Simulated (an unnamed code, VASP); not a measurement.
**One calculation of TiAl, two programs**

File INCAR:

```
  PREC = Accurate
  ENCUT = 520
  EDIFF = 1E-6
  ISMEAR = 0
  SIGMA = 0.15
  LREAL = False
  LASPH = True
  NELM = 80
  ALGO = Fast
  ISIF = 2
  LWAVE = False
  LCHARG = False
  GGA = PE
  NBANDS = 14
```

KPOINTS

```
Automatic mesh
0
Gamma
  18 18 10
```

Contents of POSCAR:

```
TiAl
1.0
    2.8090839194      0.0000000000      0.0000000000
   -1.4045419597      2.4327380356      0.0000000000
    0.0000000000      0.0000000000      4.5323683938
Ti Al
1 1
Direct
    0.0000000000      0.0000000000      0.0150359751
    0.3333333333      0.6666666667      0.4733252045
```

Input for the unnamed code:

```yaml
crystal:
  lattice:
    - [2.8090839194, 0.0, 0.0]
    - [-1.4045419597, 2.4327380356, 0.0]
    - [0.0, 0.0, 4.5323683938]
  atoms:
    - { symbol: Ti, position: [0.0, 0.0, 0.0150359751] }
    - { symbol: Al, position: [0.3333333333, 0.6666666667, 0.4733252045] }
basis:
  ecutwfc: 520.0
kpoints:
  mp_grid: { grid: [18, 18, 10] }
hamiltonian:
  xc: pbe
scf:
  occupations: { method: gaussian, width: 0.15 }
output:
  forces: true
  stress: true
  eigenvalues: true
```

Change from the starting cell: mode 6 frozen in at -0.124 Å, equal normal strain along x, y and z -0.0250.

Alike in both runs: task single point; functional PBE; k mesh 18 × 18 × 10; occupations gaussian, width 0.15 eV; no spin polarisation.

|  | VASP | unnamed code |
| --- | --- | --- |
| version | VASP 6.6.1 | unnamed code |
| potentials or method | VASP PAW PBE potentials, release 64 (Ti_sv, Al) | scalar-relativistic, plane waves, PAW |
| plane-wave cutoff (eV) | 520 | 520 |
| valence electrons in the cell | 15 | 15 |

VASP gave:

- gap on the k mesh at the Fermi level (eV): none
- pressure (GPa): 11.3
- traceless stress, the component that is largest in VASP (GPa): 2.48
- rms of the force components (eV/Å): 1.026

Question: Estimate the unnamed code's values.

Answer: gap on the k mesh at the Fermi level (eV): none; pressure (GPa): 11.5; traceless stress, the component that is largest in VASP (GPa): 2.43; rms of the force components (eV/Å): 1.026.

Atom by atom the forces differ by 0.001 eV/Å (rms over components). A gap of «none» marks a metal or a gap that the smearing closes.

How long it took:

|  | unnamed code | VASP |
| --- | --- | --- |
| wall time | 14 s | not given |
| run on | 1 thread | 1 core |
| processor | Arm Neoverse V1 | AMD EPYC 9R45 (Zen 5) |
| launch command | `dft run input.yaml --threads 1 --pin off --max-ram 2048MiB --backend cpu --events-out ev --progress --plain --runs-dir out` | `mpirun -np 1 vasp_std > vasp.out` |

Each run was timed once on a shared host, so it is rough. A time includes anything else that the run computed. The unnamed code was a development build.
